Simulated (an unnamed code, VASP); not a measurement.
## Bi: VASP beside the unnamed code

```
Bi
1.0
     2.26673    1.30870    3.87540
    -2.26673    1.30870    3.87540
     0.00000   -2.61740    3.87540
Bi
2
Direct
  0.23788 0.23788 0.23788
  0.76212 0.76212 0.76212
```

Alike in both runs: task electric field gradients; functional PBE; dispersion D3(BJ); k mesh 12 × 12 × 12; occupations fermi-dirac, width 0.15 eV; no spin polarisation.

```csv
,VASP,unnamed code
version,VASP 6.6.1,unnamed code
potentials or method,"VASP PAW PBE potentials, release 64 (Bi_d)","scalar-relativistic, plane waves, PAW"
plane-wave cutoff (eV),520,420
valence electrons in the cell,30,30
```

|  | VASP | unnamed code | unnamed code less VASP |
| --- | --- | --- | --- |
| gap on the k mesh at the Fermi level (eV) | none | none | - |
| pressure (GPa) | -0.1 | 0.0 | +0.06 |
| rms of the force components (eV/Å) | 0.004 | 0.000 | -0.0037 |
| size of Vzz on the site where it differs most (V/Å²) | 16.4 | 17.6 | +1.18 |

Atom by atom the forces differ by 0.004 eV/Å (rms over components). A gap of «none» marks a metal or a gap that the smearing closes.

Spin-orbit coupling is off throughout.

Cost of the runs:

|  | VASP | unnamed code |
| --- | --- | --- |
| wall time | not given | 19 s |
| run on | 1 core | 1 thread |
| processor | Intel Xeon Platinum 8259CL (Skylake/Cascade Lake) | Arm Neoverse N1 |
| launch command | `mpirun -np 1 vasp_std > vasp.out` | `dft run input.yaml --threads 1 --pin off --max-ram 2560MiB --backend cpu --events-out ev --progress --plain --runs-dir out` |

Each time is that of a single run on a shared host, so it is rough. A time includes anything else that the run computed. The unnamed code was a development build. These times show the scale of the cost.
